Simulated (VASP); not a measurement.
**SnO: single point with PBE+D3(BJ)**

SnO, a slab with vacuum:

```
Sn O
1.0
     3.82017    0.00000    0.00000
     0.00000    3.82017    0.00000
     0.00000    0.00000   22.22607
Sn O
4 4
Cartesian
  1.9101 0.0000 4.5000
  0.0000 1.9101 6.8630
  0.4775 3.8202 11.1130
  2.3876 1.9101 13.4761
  0.0000 0.0000 5.6815
  1.9101 1.9101 5.6815
  2.3876 3.8202 12.2946
  0.4775 1.9101 12.2946
```

This cell differs from its parent crystal: layers slid over each other.

* Program: VASP 6.6.1
* Task: single point
* Functional: PBE
* Dispersion: D3(BJ)
* Potentials or basis: VASP PAW PBE potentials, release 64 (Sn_d, O)
* Cutoff: 520 eV
* k mesh: 7 × 7 × 1
* Occupations: gaussian, width 0.05 eV
* Spin: no spin polarisation
* Dipole correction: yes
* Further INCAR settings: ALGO = Normal; EDIFF = 1e-06; NBANDS = 50; NELMDL = -8

```json
{
  "Largest force": "0.150 eV/Å",
  "Band gap on the k mesh": "2.55 eV (least direct gap 2.58 eV)",
  "Dispersion energy per atom": "-0.154 eV"
}
```

Forces in eV/Å, atoms in the order of the input:
```
Sn  -0.002  0.000 -0.082
Sn  -0.006  0.000  0.150
Sn   0.006  0.000 -0.150
Sn   0.002  0.000  0.082
O    0.003  0.000  0.008
O   -0.010  0.000  0.008
O    0.010  0.000 -0.008
O   -0.003  0.000 -0.008
```

Levels at points of the mesh, in eV from the valence-band top:
| k point | band 37 | band 38 | band 39 | band 40 | band 41 | band 42 | band 43 | band 44 |
| --- | --- | --- | --- | --- | --- | --- | --- | --- |
| (0.00, 0.00, 0.00) | -1.92 | -1.92 | -0.56 | -0.03 | 2.56 | 2.89 | 2.89 | 3.78 |

Wall time 8.9 min on 1 thread of Oxide Virtual Turin-like Processor, with other jobs on the host, peak memory 0.42 GiB.

Caveat: the cell differs from its parent crystal (layers slid over each other); spin-orbit coupling is left out, which moves the levels of the heavy elements.
